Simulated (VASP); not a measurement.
# CuNi4P2Pd9 in VASP: notebook, part 2 of 2

VASP 6.6.1. The steps go on from the part before.

## Step 4: Single point, PBE

INCAR reads:

```
SYSTEM = CuNi4P2Pd9
PREC = Accurate ; ENCUT = 520
EDIFF = 1E-6 ; ISMEAR = -1
SIGMA = 0.0827 ; LREAL = Auto
LASPH = .TRUE. ; NELM = 80
ALGO = Normal ; ISIF = 2
LWAVE = .FALSE. ; LCHARG = .TRUE.
GGA = PE ; LELF = .TRUE.
LVHAR = .TRUE. ; ISYM = 0
NBANDS = 90
```

KPOINTS reads:

```
Automatic mesh
0
Gamma
  1 1 1
  0.25 0.25 0.25
```

POSCAR reads:

```
CuNi4P2Pd9
1.0
    6.1000500000      0.1012340000      0.0604580000
    0.1012340000      6.3978840000      0.1773740000
    0.0604580000      0.1773740000      5.9702840000
Pd Ni P Cu
9 4 2 1
Direct
    0.6831441653      0.1520992373      0.5927887216
    0.6153922457      0.5082855356      0.0854436702
    0.3349218478      0.2591004078      0.3891166014
    0.7748895106      0.8505266409      0.9160082531
    0.4252749516      0.8608873513      0.1840196704
    0.3990637577      0.2579321843      0.8877173917
    0.6392902907      0.5493929082      0.6592679293
    1.0172574740      0.4358064687      0.8621541138
    0.1158630246      0.0388039421      0.7052082184
    0.7349352007      0.1417252773      0.1426628797
    0.0909593991      0.0444648222      0.1243138305
    0.2210557499      0.6546777603      0.4808499225
    0.9287246719      0.4075463367      0.3988143679
    0.4475097256      0.8710092909      0.5458093878
    0.0795702325      0.6519514594      0.1482177573
    0.8445367089      0.8507994018      0.4396940425
```

The run is started by

```console
> cat potpaw_PBE.64/Pd/POTCAR potpaw_PBE.64/Ni/POTCAR potpaw_PBE.64/P/POTCAR potpaw_PBE.64/Cu/POTCAR > POTCAR
> mpirun -np 1 vasp_std > vasp.out
```

Wall time 2 min (1 thread of Intel Xeon Platinum 8488C (Sapphire Rapids), shared host); peak memory 0.33 GiB.

The run converged. Its results:

| Property | Result |
| --- | --- |
| Free energy | -81.9577 eV |
| Pressure | 5.5 GPa |
| Largest force | 2.574 eV/Å |
| Band gap on the k mesh | zero (an odd number of electrons rules out a gap without spin polarisation) |

Forces in eV/Å, atoms in the order of the input:
```
Pd   0.492 -0.578  0.038
Pd   0.128 -0.083  2.422
Pd  -0.558  0.447 -0.991
Pd   1.836 -0.686 -0.157
Pd   0.919  0.268 -0.823
Pd  -0.157 -0.663  0.992
Pd  -1.133  1.030 -1.527
Pd  -0.133  0.089 -0.002
Pd  -0.135 -0.483 -1.153
Ni  -0.642  1.032  0.472
Ni  -0.812  0.176 -0.054
Ni  -1.375 -1.595  0.816
Ni   0.810  0.512 -0.916
P    0.758  1.320  2.076
P   -0.820  0.680 -0.103
Cu   0.822 -1.469 -1.091
```

Stress tensor (GPa, compression positive):
```
 8.25 -0.32 -1.62
-0.32  4.58  2.08
-1.62  2.08  3.62
```

Levels at points of the mesh, in eV from the Fermi level:
```csv
k point,band 72,band 73,band 74,band 75,band 76,band 77,band 78,band 79,band 80,band 81
"(0.25, 0.25, 0.25)",-0.28,-0.27,-0.17,-0.07,-0.06,0.08,0.23,0.58,0.86,1.04
```

Caveat: the k points lie up to 1.05 Å⁻¹ apart, too coarse for converged energies and pressures of a metal; the atoms stand as in a frame of molecular dynamics. Spin polarisation is off, so any magnetic state and its effect on volume and gap are missing.

## Step 5: Single point, PBE

INCAR reads:

```
ALGO = Normal
EDIFF = 1E-6
ENCUT = 520
GGA = PE
ISIF = 2
ISMEAR = -1
ISYM = 0
LASPH = True
LCHARG = False
LREAL = Auto
LWAVE = False
NBANDS = 90
NELM = 100
PREC = Accurate
SIGMA = 0.0827
```

KPOINTS is that of step 4.

POSCAR reads:

```
CuNi4P2Pd9
1.0
    6.1000500000      0.1012340000      0.0604580000
    0.1012340000      6.3978840000      0.1773740000
    0.0604580000      0.1773740000      5.9702840000
Pd Ni P Cu
9 4 2 1
Direct
    0.7094952440      0.1364160485      0.5969697047
    0.6249906067      0.5144384823      0.1475468012
    0.3243387654      0.2540660328      0.3684242523
    0.8449416199      0.8393962081      0.9279241082
    0.4162992360      0.8523906167      0.1856815266
    0.4187481192      0.2314470987      0.9187240722
    0.6285447791      0.5408807688      0.6458019843
    1.0075556412      0.4505021459      0.8891474565
    0.1357071523      0.0398972228      0.6802181750
    0.7471741844      0.1438694875      0.1491553227
    0.0980129498      0.1201335971      0.1288911476
    0.2102698413      0.6337429032      0.5151034678
    0.9385053957      0.4108357605      0.3255088466
    0.4513250434      0.8613807041      0.5725570592
    0.0969828934      0.6830487108      0.1666569842
    0.8906165874      0.8508358431      0.4137545124
```

The run is started by

```console
> cat potpaw_PBE.64/Pd/POTCAR potpaw_PBE.64/Ni/POTCAR potpaw_PBE.64/P/POTCAR potpaw_PBE.64/Cu/POTCAR > POTCAR
> mpirun -np 1 vasp_std > vasp.out
```

Wall time 2 min (1 thread of Intel Xeon Platinum 8488C (Sapphire Rapids), shared host); peak memory 0.33 GiB.

Results (log left out):

| Item | Value |
| --- | --- |
| Free energy | -82.4525 eV |
| Pressure | 5.8 GPa |
| Largest force | 3.063 eV/Å |
| Band gap on the k mesh | zero (an odd number of electrons rules out a gap without spin polarisation) |

Forces in eV/Å, atoms in the order of the input:
```
Pd  -0.801 -0.219 -0.046
Pd  -1.169  0.002 -0.867
Pd   2.292  1.517  1.352
Pd  -0.466 -0.216  0.326
Pd   0.126  1.203  0.060
Pd   0.187  0.651 -0.759
Pd   0.145  0.852  0.129
Pd   0.678 -0.771 -1.042
Pd   0.128  0.099  0.662
Ni  -1.999 -0.142  0.152
Ni  -0.325 -1.678 -1.478
Ni   0.091 -0.805  0.201
Ni   1.315  0.172  2.059
P    0.701  0.678  0.382
P   -0.264 -0.558 -0.784
Cu  -0.640 -0.785 -0.347
```

Stress tensor (GPa, compression positive):
```
10.25 -3.05 -0.33
-3.05  4.72  0.41
-0.33  0.41  2.51
```

Levels at points of the mesh, in eV from the Fermi level:
```tsv
k point	band 74	band 75	band 76	band 77	band 78	band 79
(0.25, 0.25, 0.25)	-0.18	-0.14	-0.03	0.10	0.24	0.46
```

Caveat: the k points lie up to 1.05 Å⁻¹ apart, too coarse for converged energies and pressures of a metal; the atoms stand as in a frame of molecular dynamics. Spin polarisation is off, so any magnetic state and its effect on volume and gap are missing.

## Step 6: Single point, PBE

INCAR reads:

```
PREC     = Accurate       # precision mode
ENCUT    = 520            # plane-wave cutoff, eV
EDIFF    = 1E-6           # SCF threshold, eV
ISMEAR   = -1             # smearing method
SIGMA    = 0.05           # smearing width, eV
LREAL    = Auto         
LASPH    = True           # aspherical terms in the spheres
NELM     = 80             # most SCF steps
ALGO     = Normal         # electronic algorithm
ISIF     = 2              # what is computed and relaxed
LWAVE    = False          # write WAVECAR
LCHARG   = False          # write CHGCAR
GGA      = PE             # functional
ISYM     = 0            
NBANDS   = 90             # bands
```

KPOINTS is that of step 5.

POSCAR reads:

```
CuNi4P2Pd9
1.0
    6.1000500000      0.1012340000      0.0604580000
    0.1012340000      6.3978840000      0.1773740000
    0.0604580000      0.1773740000      5.9702840000
Pd Ni P Cu
9 4 2 1
Direct
    0.7184758141      0.1492483145      0.5798505764
    0.5996032501      0.5160952283      0.1480169640
    0.3385467325      0.2751389982      0.3686457189
    0.8060740602      0.8330476873      0.9225277012
    0.4515397803      0.8941374848      0.2165081369
    0.4146399379      0.2505552935      0.8832897571
    0.6183884486      0.5550166501      0.6425119723
   -0.0196178061      0.4227208241      0.8738608364
    0.1245512691      0.0423164403      0.6617514415
    0.7315897885      0.1502880273      0.1576210371
    0.1006770362      0.0459729381      0.1028816826
    0.2283834619      0.6493382782      0.5070520372
    0.9574281395      0.4444111373      0.3492666058
    0.4632981200      0.9064536802      0.6012830557
    0.0944630756      0.7009959902      0.1208919858
    0.8632293834      0.8162248633      0.4244581680
```

Potentials or basis: VASP PAW PBE potentials, release 64 (Pd, Ni, P, Cu).

The run is started by

```console
> cat potpaw_PBE.64/Pd/POTCAR potpaw_PBE.64/Ni/POTCAR potpaw_PBE.64/P/POTCAR potpaw_PBE.64/Cu/POTCAR > POTCAR
> mpirun -np 1 vasp_std > vasp.out
```

Wall time 2.4 min (1 thread of Intel Xeon Platinum 8488C (Sapphire Rapids), shared host); peak memory 0.33 GiB.

The run converged. Its results:

```yaml
Free_energy: -83.5438 eV
Pressure: 1.5 GPa
Largest_force: 1.359 eV/Å
Band_gap_on_the_k_mesh: zero (an odd number of electrons rules out a gap without spin polarisation)
```

Forces in eV/Å, atoms in the order of the input:
```
Pd  -0.135  0.685  0.038
Pd   0.113  0.366 -0.280
Pd  -0.113  0.137  0.256
Pd  -0.147  0.202 -0.663
Pd  -0.018 -0.576  0.480
Pd  -0.386 -0.134  0.364
Pd  -0.057  0.678 -0.163
Pd   0.712 -0.227  0.014
Pd  -0.092  0.019  0.517
Ni   0.612  0.518 -0.657
Ni  -0.755  0.639 -0.085
Ni   0.079  0.115 -0.096
Ni  -0.065 -0.175 -0.161
P   -0.190 -1.180  0.125
P    0.368 -0.918  0.932
Cu   0.074 -0.147 -0.620
```

Stress tensor (GPa, compression positive):
```
 5.42 -0.51 -1.63
-0.51  2.04 -0.84
-1.63 -0.84 -2.82
```

Levels at points of the mesh, in eV from the Fermi level:
```tsv
k point	band 74	band 75	band 76	band 77	band 78	band 79
(0.25, 0.25, 0.25)	-0.17	-0.07	-0.02	0.08	0.36	0.64
```

Caveat: the k points lie up to 1.05 Å⁻¹ apart, too coarse for converged energies and pressures of a metal; the atoms stand as in a frame of molecular dynamics. Spin polarisation is off, so any magnetic state and its effect on volume and gap are missing.

## Step 7: The runs side by side

| cell | smearing | gap on the mesh (eV) | pressure (GPa) | largest force (eV/Å) |
| --- | --- | --- | --- | --- |
| as given, atomic positions A | fermi-dirac 0.1491 eV | none | 7.7 | 2.90 |
| as given, atomic positions B | fermi-dirac 0.0827 eV | none | 4.9 | 3.22 |
| as given, atomic positions C | fermi-dirac 0.0827 eV | none | 5.5 | 2.57 |
| as given, atomic positions D | fermi-dirac 0.0827 eV | none | 5.8 | 3.06 |
| as given, atomic positions E | fermi-dirac 0.05 eV | none | 1.5 | 1.36 |

Alike in all rows: task single point; level PBE; potentials or basis VASP PAW PBE potentials, release 64 (Pd, Ni, P, Cu); no spin polarisation; k mesh 1 × 1 × 1, shifted; cutoff (eV) 520.

Caveats: all runs use coarse meshes; the atoms stand as in a frame of molecular dynamics.

Absolute energies hang on the potentials; compare differences alone.
